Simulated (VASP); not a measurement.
Wanted: the native input for a VASP 6.6.1 run.

```
Task                   : single point
Functional             : PBE
Potentials or basis    : VASP PAW PBE potentials, release 64 (In_d)
Cutoff                 : 520 eV
k mesh                 : 12 × 12 × 14
Occupations            : fermi-dirac, width 0.05 eV
Spin                   : no spin polarisation
Dipole correction      : no
Further INCAR settings : ALGO = Normal; EDIFF = 1e-06; NBANDS = 12; ISYM = 0
```

The structure of In lies in POSCAR:

```
In
1.0
   -1.6261500000      1.6261500000      2.4739500000
    1.6261500000     -1.6261500000      2.4739500000
    1.6261500000      1.6261500000     -2.4739500000
In
1
Direct
    0.0000000000      0.0000000000      0.0000000000
```

The input as run:

INCAR

```
SYSTEM = In
ALGO = Normal
EDIFF = 1E-6
ENCUT = 520
GGA = PE
ISIF = 2
ISMEAR = -1
ISYM = 0
LASPH = .True.
LCHARG = .True.
LELF = .True.
LREAL = .False.
LVHAR = .True.
LWAVE = .False.
NBANDS = 12
NELM = 80
PREC = Accurate
SIGMA = 0.05
```

KPOINTS

```
k-points
0
Gamma
  12 12 14
  0 0 0
```

Potentials or basis: VASP PAW PBE potentials, release 64 (In_d).

Launch:

```console
$ cat potpaw_PBE.64/In_d/POTCAR > POTCAR
$ mpirun -np 1 vasp_std > vasp.out
```

Results of the run:

```json
{
 "Pressure": "2.0 GPa",
 "Band gap on the k mesh": "zero (an odd number of electrons rules out a gap without spin polarisation)"
}
```

Caveat: spin-orbit coupling is left out, which moves the levels of the heavy elements.

Wall time 4.4 min on 1 thread of Intel(R) Xeon(R) Platinum 8488C (Sapphire Rapids), on a shared host, peak memory 0.41 GiB.
